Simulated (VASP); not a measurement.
Set up this calculation in VASP 6.6.1, as the native input.

* Task: single point
* Functional: LDA
* Potentials or basis: VASP PAW LDA potentials, release 64 (S, Zr_sv)
* Cutoff: 400 eV
* k mesh: 12 × 12 × 1
* Occupations: gaussian, width 0.04 eV
* Spin: no spin polarisation
* Dipole correction: yes
* Further INCAR settings: ALGO = Normal; EDIFF = 1e-06; NBANDS = 19; NELMDL = -8

The structure of ZrS2 lies in POSCAR:

```
ZrS2
1.0
    3.5855948570      0.0000000000      0.0000000000
   -1.7927974285      3.1052162339      0.0000000000
    0.0000000000      0.0000000000     23.7800000000
S Zr
2 1
Direct
    0.3333333333      0.6666666667      0.5576869664
    0.6666666667      0.3333333333      0.6799474469
    0.0000000000      0.0000000000      0.6189462693
```

The input as run:

INCAR

```
PREC = Accurate
ENCUT = 400
EDIFF = 1E-6
ISMEAR = 0
SIGMA = 0.04
LREAL = False
LASPH = True
NELM = 120
ALGO = Normal
ISIF = 2
LWAVE = False
LCHARG = False
LDIPOL = True
IDIPOL = 3
DIPOL = 0.5 0.5 0.619
NBANDS = 19
GGA_COMPAT = False
NELMDL = -8
```

KPOINTS

```
regular mesh
0
Gamma
  12 12 1
```

Potentials or basis: VASP PAW LDA potentials, release 64 (S, Zr_sv).

The run is started by

```bash
$ cat potpaw_LDA.64/S/POTCAR potpaw_LDA.64/Zr_sv/POTCAR > POTCAR
$ mpirun -np 1 vasp_std > vasp.out
```

Results of the run:

```json
{"Largest force": "0.052 eV/Å", "Band gap on the k mesh": "0.88 eV (least direct gap 1.55 eV)"}
```

Wall time 64 s on 1 thread of Intel(R) Xeon(R) Platinum 8375C CPU @ 2.90GHz (Ice Lake), with other jobs on the host, peak memory 0.25 GiB.
